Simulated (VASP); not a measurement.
Wanted: the native input for a VASP 6.6.1 run.

```yaml
Task: relaxation of cell and atoms
Functional: PBE
Potentials_or_basis: VASP PAW PBE potentials, release 64 (Zr_sv, Ta_pv, N)
Cutoff: 600 eV
k_mesh: 3 × 3 × 3
Occupations: gaussian, width 0.15 eV
Spin: no spin polarisation
Dipole_correction: no
Further_INCAR_settings: ALGO = Normal; EDIFF = 1e-07; IBRION = 2; EDIFFG = -0.08; NSW = 36; ISIF = 3
```

The structure of ZrTa3N4 lies in POSCAR:

```
ZrTa3N4
1.0
    4.5287053900      0.0000000000      0.0000000000
    0.0000000000      4.5287053900      0.0000000000
    0.0000000000      0.0000000000      4.5287053900
Zr Ta N
1 3 4
Direct
    0.0000000000      0.0000000000      0.0000000000
    0.5000000000      0.0000000000      0.5000000000
    0.5000000000      0.5000000000      0.0000000000
    0.0000000000      0.5000000000      0.5000000000
    0.5000000000      0.0000000000      0.0000000000
    0.5000000000      0.5000000000      0.5000000000
    0.0000000000      0.5000000000      0.0000000000
    0.0000000000      0.0000000000      0.5000000000
```

One way to write it, as run:

INCAR

```
SYSTEM = ZrTa3N4
PREC = Accurate ; ENCUT = 600
EDIFF = 1E-7 ; ISMEAR = 0
SIGMA = 0.15 ; LREAL = .FALSE.
LASPH = .TRUE. ; NELM = 120
ALGO = Normal ; ISIF = 3
LWAVE = .FALSE. ; LCHARG = .FALSE.
GGA = PE ; IBRION = 2
NSW = 36 ; EDIFFG = -0.08
GGA_COMPAT = .FALSE. ; NELMIN = 4
```

KPOINTS

```
regular mesh
0
G
  3 3 3
  0 0 0
```

Potentials or basis: VASP PAW PBE potentials, release 64 (Zr_sv, Ta_pv, N).

Launch:

```console
$ cat potpaw_PBE.64/Zr_sv/POTCAR potpaw_PBE.64/Ta_pv/POTCAR potpaw_PBE.64/N/POTCAR > POTCAR
$ mpirun -np 1 vasp_std > vasp.out
```

It gave:

```yaml
Relaxed_volume: 11.15 Å³/atom
Relaxed_cell: a = 4.467 Å, b = 4.467 Å, c = 4.467 Å, α = 90.00°, β = 90.00°, γ = 90.00°
Space_group_after_relaxing_to_0.1_Å: Pm-3m (No. 221)
Energy_gained_by_relaxing: 18.1 meV/atom
Ionic_steps: 3
Pressure_after_relaxing: -0.4 GPa
Band_gap_on_the_k_mesh: zero (an odd number of electrons rules out a gap without spin polarisation)
```

Caveat: the k points lie up to 0.47 Å⁻¹ apart in the final cell, too coarse for converged energies and pressures of a metal; spin-orbit coupling is left out, which moves the levels of the heavy elements; an odd number of electrons without spin polarisation forces a metal; a magnetic or distorted state may lie lower.

It took 88 s on 1 thread of Intel(R) Xeon(R) Processor (Emerald Rapids) (shared host), peak memory 0.22 GiB.
